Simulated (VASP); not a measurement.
# CaICl in VASP: single point with PBE0

Aim: the single point of CaICl with PBE0.

Everything below comes from runs of VASP 6.6.1. Logs are shortened: lines on timing, memory, paths and dates and some standing lists are left out, and cuts for length are marked.

### Step 1. The cell of the first run

The cell holds a slab with vacuum, 3 atoms: a = 4.145 Å, b = 4.145 Å, c = 31.212 Å, α = 90.00°, β = 90.00°, γ = 120.00°.

### Step 2. Single point, PBE0

Input file POSCAR:

```
CaICl
1.0
    4.1452616922      0.0000000000      0.0000000000
   -2.0726308461      3.5899019307      0.0000000000
    0.0000000000      0.0000000000     31.2117701584
Ca Cl I
1 1 1
Direct
    0.3333333333      0.6666666667      0.2941141576
    0.6666666667      0.3333333333      0.3421604077
    0.6666666667      0.3333333333      0.2287837080
```

Input file INCAR.step1:

```
ALGO     = Normal         # electronic algorithm
DIPOL    = 0.5 0.5 0.288
EDIFF    = 1E-5           # SCF threshold, eV
ENCUT    = 400            # plane-wave cutoff, eV
GGA      = PE             # functional
GGA_COMPAT= False        
IDIPOL   = 3            
ISIF     = 2              # what is computed and relaxed
ISMEAR   = 0              # smearing method
LASPH    = True           # aspherical terms in the spheres
LCHARG   = False          # write CHGCAR
LDIPOL   = True         
LREAL    = False          # projectors in reciprocal space
LWAVE    = True           # write WAVECAR
NBANDS   = 19             # bands
NELM     = 120            # most SCF steps
NELMDL   = -8           
PREC     = Accurate       # precision mode
SIGMA    = 0.01           # smearing width, eV
```

Input file INCAR.step2:

```
AEXX     = 0.25           # exact-exchange fraction
ALGO     = Normal         # electronic algorithm
DIPOL    = 0.5 0.5 0.288
EDIFF    = 1E-6           # SCF threshold, eV
ENCUT    = 400            # plane-wave cutoff, eV
GGA      = PE             # functional
GGA_COMPAT= False        
IDIPOL   = 3            
ISIF     = 2              # what is computed and relaxed
ISMEAR   = 0              # smearing method
ISTART   = 1            
LASPH    = True           # aspherical terms in the spheres
LCHARG   = False          # write CHGCAR
LDIPOL   = True         
LHFCALC  = True           # exact exchange
LREAL    = False          # projectors in reciprocal space
LWAVE    = False          # write WAVECAR
NBANDS   = 19             # bands
NELM     = 120            # most SCF steps
PREC     = Accurate       # precision mode
PRECFOCK = Normal       
SIGMA    = 0.01           # smearing width, eV
```

Input file KPOINTS:

```
k-points
0
Gamma
  6 6 1
```

Potentials or basis: VASP PAW PBE potentials, release 64 (Ca_sv, Cl, I).

Run with:

```console
cat potpaw_PBE.64/Ca_sv/POTCAR potpaw_PBE.64/Cl/POTCAR potpaw_PBE.64/I/POTCAR > POTCAR
cp INCAR.step1 INCAR
mpirun -np 1 vasp_std > vasp.out
cp INCAR.step2 INCAR
mpirun -np 1 vasp_std > vasp.out
```

OUTCAR:

```text
AEXX = 0.25
   EDIFF = 1E-6
   ENCUT = 400
   GGA = PE
   ISIF = 2
   ISMEAR = 0
   ISTART = 1
   LASPH = True
   LHFCALC = True
   LREAL = False
   NELM = 120
   PREC = Accurate
   PRECFOCK = Normal

 ion  position               nearest neighbor table
   1  0.333  0.667  0.294-   2 2.82   2 2.82   2 2.82   3 3.14   3 3.14   3 3.14
   2  0.667  0.333  0.342-   1 2.82   1 2.82   1 2.82
   3  0.667  0.333  0.229-   1 3.14   1 3.14   1 3.14

  LATTYP: Found a hexagonal cell.
 ALAT       =     4.1452616922
 C/A-ratio  =     7.5295053668

  Lattice vectors:

 A1 = (   4.1452616922,   0.0000000000,   0.0000000000)
 A2 = (  -2.0726308461,   3.5899019307,   0.0000000000)
 A3 = (   0.0000000000,   0.0000000000,  31.2117701584)

Analysis of symmetry for initial positions (statically):
=====================================================================
 Subroutine PRICEL returns:
 Original cell was already a primitive cell.

 Routine SETGRP: Setting up the symmetry group for a
 hexagonal supercell.

 Subroutine GETGRP returns: Found  6 space group operations
 (whereof  6 operations were pure point group operations)
 out of a pool of 24 trial point group operations.

The static configuration has the point symmetry C_3v.

Analysis of symmetry for dynamics (positions and initial velocities):
=====================================================================
 Subroutine PRICEL returns:
 Original cell was already a primitive cell.

 Routine SETGRP: Setting up the symmetry group for a
 hexagonal supercell.

 Subroutine GETGRP returns: Found  6 space group operations
 (whereof  6 operations were pure point group operations)
 out of a pool of 24 trial point group operations.

The dynamic configuration has the point symmetry C_3v.

 Subroutine INISYM returns: Found  6 space group operations
 (whereof  6 operations are pure point group operations),
 and found     1 'primitive' translations

----------------------------------------------------------------------------------------

                                     Primitive cell

  volume of cell :     464.4649

  direct lattice vectors                    reciprocal lattice vectors
     4.145261692  0.000000000  0.000000000     0.241239293  0.139279571  0.000000000
    -2.072630846  3.589901931  0.000000000     0.000000000  0.278559142  0.000000000
     0.000000000  0.000000000 31.211770158     0.000000000  0.000000000  0.032039195

  length of vectors
     4.145261692  4.145261692 31.211770158     0.278559142  0.278559142  0.032039195

  position of ions in fractional coordinates (direct lattice)
     0.333333333  0.666666667  0.294114158
     0.666666667  0.333333333  0.342160408
     0.666666667  0.333333333  0.228783708

  ion indices of the primitive-cell ions
   primitive index   ion index
                 1           1
                 2           2
                 3           3

----------------------------------------------------------------------------------------

 KPOINTS: k-points

Automatic generation of k-mesh.
 Grid dimensions read from file:
 generate k-points for:    6    6    1

 Generating k-lattice:

  Cartesian coordinates                     Fractional coordinates (reciprocal lattice)
     0.040206549  0.023213262  0.000000000     0.166666667 -0.000000000  0.000000000
     0.000000000  0.046426524  0.000000000     0.000000000  0.166666667  0.000000000
     0.000000000  0.000000000  0.032039195     0.000000000  0.000000000  1.000000000

  Length of vectors
     0.046426524  0.046426524  0.032039195

  Shift w.r.t. Gamma in fractional coordinates (k-lattice)
     0.000000000  0.000000000  0.000000000

 Subroutine IBZKPT returns following result:
 ===========================================

 Found      7 irreducible k-points:

 Following reciprocal coordinates:
            Coordinates               Weight
  0.000000  0.000000  0.000000      1.000000
  0.166667  0.000000  0.000000      6.000000
  0.333333  0.000000  0.000000      6.000000
  0.500000 -0.000000  0.000000      3.000000
  0.166667  0.166667  0.000000      6.000000
  0.333333  0.166667  0.000000     12.000000
  0.333333  0.333333  0.000000      2.000000
   k-points           NKPTS =      7   k-points in BZ     NKDIM =     36   number of bands    NBANDS=     19
   number of dos      NEDOS =    301   number of ions     NIONS =      3
   total plane-waves  NPLWV = 164640
   dimension x,y,z NGX =    28 NGY =   28 NGZ =  210
   dimension x,y,z NGXF=    56 NGYF=   56 NGZF=  420
   ions per type =               1   1   1
   NGX,Y,Z   is equivalent  to a cutoff of  11.23, 11.23, 11.19 a.u.
   NGXF,Y,Z  is equivalent  to a cutoff of  22.46, 22.46, 22.37 a.u.
 SYSTEM =  unknown system
   PREC   = accura    normal or accurate (medium, high low for compatibility)
   ISTART =      1    job   : 0-new  1-cont  2-samecut
   ICHARG =      0    charge: 1-file 2-atom 10-const
   ISPIN  =      1    spin polarized calculation?
   LNONCOLLINEAR =      F non collinear calculations
   LSORBIT =      F    spin-orbit coupling
   LASPH  =      T    aspherical Exc in radial PAW
   ENCUT  =  400.0 eV  29.40 Ry    5.42 a.u.   6.76  6.76 50.90*2*pi/ulx,y,z
   NELM   =    120;   NELMIN=  2; NELMDL=  0     # of ELM steps
   EDIFF  = 0.1E-05   stopping-criterion for ELM
   LREAL  =      F    real-space projection
   EDIFFG = 0.1E-04   stopping-criterion for IOM
   NSW    =      0    number of steps for IOM
   IBRION =     -1    ionic relax: 0-MD 1-quasi-New 2-CG
   NFREE  =      0    steps in history (QN), initial steepest desc. (CG)
   ISIF   =      2    stress and relaxation
   ISYM   =      3    0-nonsym 1-usesym 2-fastsym
   POTIM  = 0.5000    time-step for ionic-motion
   TEBEG  =    0.0;   TEEND  =   0.0 temperature during run
   PSTRESS=    0.0 pullay stress
   NELECT =      24.0000    total number of electrons
   NUPDOWN=      -1.0000    fix difference up-down
   EMIN   =  10.00;   EMAX   =-10.00  energy-range for DOS
   EFERMI =   0.00;   METHOD = LEGACY
   ISMEAR =     0;   SIGMA  =   0.01  broadening in eV -4-tet -1-fermi 0-gaus
   EFERMI_NEDOS =   21; number of points for ismear=-14 and -15
   IALGO  =     38    algorithm
   IMIX   =      1    mixing-type and parameters
     AMIX     =   0.40;   BMIX     =  1.00
     AMIX_MAG =   1.60;   BMIX_MAG =  1.00
  volume/ion in A,a.u.               =     154.82      1044.79
  Fermi-wavevector in a.u.,A,eV,Ry     =   0.609763  1.152285  5.058791  0.371811
  Thomas-Fermi vector in A             =   1.665077
   LORBIT       =      0    0 simple, 1 ext, 2 COOP (PROOUT), +10 PAW based schemes
   GGA     = PE    functional components
   LHFCALC =     T    Hartree Fock is set to
   PRECFOCK=normal    Normal, Fast or Accurate (Low or Medium for compatibility)
   ENCUT4O =  -1.0   cutoff for four orbital integrals eV
   NKREDX  =     1    reduce k-point grid by
   NKREDY  =     1    reduce k-point grid by
   NKREDZ  =     1    reduce k-point grid by
   AEXX    =    0.2500 exact exchange contribution
   HFSCREEN=    0.0000 screening length (either q_TF or 0.3 A-1)
   HFSCREENC=   0.0000 screening length for correlation (either q_TF or 0.3 A-1)
   ENCUTFOCK=  -1.0 apply spherical cutoff to Coloumb kernel
   IVDW    =     0    specifies the selected vdW correction
   LEPSILON=     F    determine dielectric tensor
   LRPA    =     F    only Hartree local field effects (RPA)
 non-spin polarized calculation
 Gauss-broadening in eV      SIGMA  =   0.01
  energy-cutoff  :      400.00
  volume of cell :      464.46
 maximum number of plane-waves:      8458
 NGX is ok and might be reduce to    28
  NGX = 24; NGY = 24; NGZ =160

 number of electron      23.9999997 magnetization

 dipolmoment           0.000000      0.000000     -0.017534 electrons x Angstroem

 Free energy of the ion-electron system (eV)
  ---------------------------------------------------
  ext. energy  EPLUGINS =         0.00000000
  ---------------------------------------------------
  free energy    TOTEN  =       -13.21023686 eV

  energy without entropy =      -13.21023686  energy(sigma->0) =      -13.21023686

 E-fermi :  -5.5483     XC(G=0):  -1.5609

 val. band max:       -5.6328082581   @ k =   0.0000   0.0000   0.0000
 cond. band min:      -0.8338223437   @ k =   0.5000  -0.0000   0.0000
 fundamental gap:      4.7989859144
 Fermi energy:        -5.5482838675

 k-point     1 :       0.0000    0.0000    0.0000
  band No.  band energies     occupation
      1     -49.0405      2.00000
      2     -28.5563      2.00000
      3     -28.5563      2.00000
      4     -28.5558      2.00000
      5     -21.6631      2.00000
      6     -18.0155      2.00000
[... 11 lines left out ...]
     18       1.4462      0.00000
     19       1.4462      0.00000

 k-point     2 :       0.1667    0.0000    0.0000
  band No.  band energies     occupation
      1     -49.0392      2.00000
      2     -28.5829      2.00000
      3     -28.5611      2.00000
      4     -28.5469      2.00000
      5     -21.6255      2.00000
      6     -17.9104      2.00000
[... 11 lines left out ...]
     18       1.7352      0.00000
     19       1.9452      0.00000

 k-point     3 :       0.3333    0.0000    0.0000
  band No.  band energies     occupation
      1     -49.0365      2.00000
      2     -28.6328      2.00000
      3     -28.5707      2.00000
      4     -28.5315      2.00000
      5     -21.5514      2.00000
      6     -17.6818      2.00000
[... 11 lines left out ...]
     18       2.2045      0.00000
     19       2.7723      0.00000

 k-point     4 :       0.5000   -0.0000    0.0000
  band No.  band energies     occupation
      1     -49.0352      2.00000
      2     -28.6574      2.00000
      3     -28.5755      2.00000
      4     -28.5238      2.00000
      5     -21.5150      2.00000
      6     -17.5567      2.00000
[... 11 lines left out ...]
     18       2.3337      0.00000
     19       3.1306      0.00000

 k-point     5 :       0.1667    0.1667    0.0000
  band No.  band energies     occupation
      1     -49.0372      2.00000
      2     -28.6164      2.00000
      3     -28.5725      2.00000
      4     -28.5354      2.00000
      5     -21.5698      2.00000
      6     -17.7418      2.00000
[... 11 lines left out ...]
     18       2.1188      0.00000
     19       2.6041      0.00000

 k-point     6 :       0.3333    0.1667    0.0000
  band No.  band energies     occupation
      1     -49.0352      2.00000
      2     -28.6466      2.00000
      3     -28.5865      2.00000
      4     -28.5239      2.00000
      5     -21.5151      2.00000
      6     -17.5583      2.00000
[... 11 lines left out ...]
     18       2.7613      0.00000
     19       3.1838      0.00000

 k-point     7 :       0.3333    0.3333    0.0000
  band No.  band energies     occupation
      1     -49.0346      2.00000
      2     -28.6432      2.00000
      3     -28.6046      2.00000
      4     -28.5201      2.00000
      5     -21.4972      2.00000
      6     -17.4948      2.00000
[... 11 lines left out ...]
     18       2.8882      0.00000
     19       3.4758      0.00000

------------------------ aborting loop because EDIFF is reached ----------------------------------------

 vacuum level on the upper side and lower side of the slab       (xc-potential included)        -0.110         0.099

  FORCE on cell =-STRESS in cart. coord.  units (eV):
  Direction    XX          YY          ZZ          XY          YZ          ZX
  --------------------------------------------------------------------------------------
  -------------------------------------------------------------------------------------
  Total        0.1113522      0.1113522     -0.1057139     -0.0000000     -0.0000000     -0.0000000
  in kB        0.3841109      0.3841109     -0.3646614     -0.0000000     -0.0000000     -0.0000000
  external PRESSURE =       0.1345201 kB  Pullay stress =       0.0000000 kB

 VOLUME and BASIS-vectors are now :
 -----------------------------------------------------------------------------
  energy-cutoff  :      400.00
  volume of cell :      464.46
      direct lattice vectors                 reciprocal lattice vectors
     4.145261692  0.000000000  0.000000000     0.241239293  0.139279571  0.000000000
    -2.072630846  3.589901931  0.000000000     0.000000000  0.278559142  0.000000000
     0.000000000  0.000000000 31.211770158     0.000000000  0.000000000  0.032039195

 POSITION                                       TOTAL-FORCE (eV/Angst)
 -----------------------------------------------------------------------------------
     -0.00000      2.39327      9.17982        -0.000000     -0.000000     -0.000459
      2.07263      1.19663     10.67943        -0.000000      0.000000     -0.012248
      2.07263      1.19663      7.14074         0.000000     -0.000000      0.012707
 -----------------------------------------------------------------------------------
    total drift:                               -0.000001      0.000001     -0.003286

  FREE ENERGIE OF THE ION-ELECTRON SYSTEM (eV)
  ---------------------------------------------------
  free  energy   TOTEN  =       -13.2102368569 eV

  energy  without entropy=      -13.2102368569  energy(sigma->0) =      -13.21023686

 vacuum level on the upper side and lower side of the slab         1.630         1.843
```

Run time: 49 min. Hardware: 1 thread of Intel Xeon 8259CL, shared host; peak memory 0.48 GiB.

Results:

```yaml
Free_energy: -13.2102 eV
Largest_force: 0.013 eV/Å
Band_gap_on_the_k_mesh: 4.80 eV (least direct gap 5.31 eV)
```

Forces on the atoms (eV/Å):
```
Ca   0.000  0.000  0.000
Cl   0.000  0.000 -0.012
I    0.000  0.000  0.013
```

Caveat: the PAW data sets were made with another functional, which shifts forces and pressure a little; spin-orbit coupling is left out, which moves the levels of the heavy elements.
